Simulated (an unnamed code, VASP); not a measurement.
**Two plane-wave programs on HgTe**

```xyz
2
Lattice="-0.0031 3.3053 3.3642 3.3637 0.0019 3.3592 3.3416 3.2782 0.0240" Properties=species:S:1:pos:R:3 pbc="T T T"
Hg   -0.0054   -0.0680    0.0292
Te    1.6810    1.7144    1.6576
```

Change from the starting cell: all atoms moved at random (sigma 0.1 Å), cell strained at random (1 %).

Alike in both runs: task single point; functional PBE; k mesh 10 × 10 × 10; occupations gaussian, width 0.05 eV; no spin polarisation.

|  | VASP | unnamed code |
| --- | --- | --- |
| version | VASP 6.6.1 | unnamed code |
| potentials or method | VASP PAW PBE potentials, release 64 (Hg, Te) | scalar-relativistic, plane waves, PAW |
| plane-wave cutoff (eV) | 520 | 420 |
| valence electrons in the cell | 18 | 36 |

The unnamed code gave:

| Item | Value |
| --- | --- |
| gap on the k mesh at the Fermi level (eV) | 0.06 |
| least direct gap on the mesh (eV) | 0.06 |
| pressure (GPa) | 0.2 |
| traceless stress, the component that is largest in VASP (GPa) | -1.19 |
| rms of the force components (eV/Å) | 0.285 |

Estimate VASP's values.

gap on the k mesh at the Fermi level (eV): 0.05; least direct gap on the mesh (eV): 0.05; pressure (GPa): 0.2; traceless stress, the component that is largest in VASP (GPa): -1.22; rms of the force components (eV/Å): 0.291.

Atom by atom the forces differ by 0.006 eV/Å (rms over components). VASP's potentials hold 18 valence electrons a cell and the unnamed code's 36, so a difference there can come from the potentials and not from the codes.

Neither program's run includes spin-orbit coupling.

Time and hardware:

|  | VASP | unnamed code |
| --- | --- | --- |
| wall time | not given | 11 s |
| run on | 1 core | 4 threads |
| processor | virtual AMD Turin | AMD EPYC 7R43 (Zen 3) |
| launch command | `mpirun -np 1 vasp_std > vasp.out` | `dft run input.yaml --threads 4 --pin off --max-ram 7168MiB --backend cpu --events-out ev --progress --plain --runs-dir out` |

Each run was timed once on a host shared with other jobs, which can slow it. A time includes anything else that the run computed. The unnamed code was a development build.
